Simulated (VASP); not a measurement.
A run of VASP 6.6.1 is set up as follows.

File INCAR:

```
PREC = Accurate
ENCUT = 520
EDIFF = 1E-8
ISMEAR = -1
SIGMA = 0.05
LREAL = False
LASPH = True
NELM = 80
ALGO = Normal
ISIF = 2
LWAVE = False
LCHARG = False
GGA = CA
LEFG = True
NBANDS = 14
```

File KPOINTS:

```
regular mesh
0
Gamma
  8 8 8
```

POSCAR

```
I
1.0
    0.0000000000      3.4897660234      3.4897660234
    3.4897660234      0.0000000000      3.4897660234
    3.4897660234      3.4897660234      0.0000000000
I
2
Direct
   -0.0875000000     -0.1375000000     -0.1375000000
    0.0875000000      0.1375000000      0.1375000000
```

Potentials or basis: VASP PAW LDA potentials, release 64 (I).

The run is started by

```console
$ cat potpaw_LDA.64/I/POTCAR > POTCAR
$ mpirun -np 1 vasp_std > vasp.out
```

Task: What does it give for the pressure?

Result: 6.8 GPa.

Task: Predict the largest force.

Result: 0.651 eV/Å.

Stress tensor (GPa, compression positive):
```
 6.80  1.20  1.20
 1.20  6.80 -1.20
 1.20 -1.20  6.80
```

Caveat: the cell differs from its parent crystal (shortest bond scaled by 1.1); the cell stands under pressure; without QUAD_EFG the Cq values of the log hold for a quadrupole moment of 1 mb, not for the nuclei.

Cost: the VASP run behind this (2 atoms in its input) took 36 s of wall time on one MPI rank of Intel Xeon 8481C. The host was shared, so the time is rough.
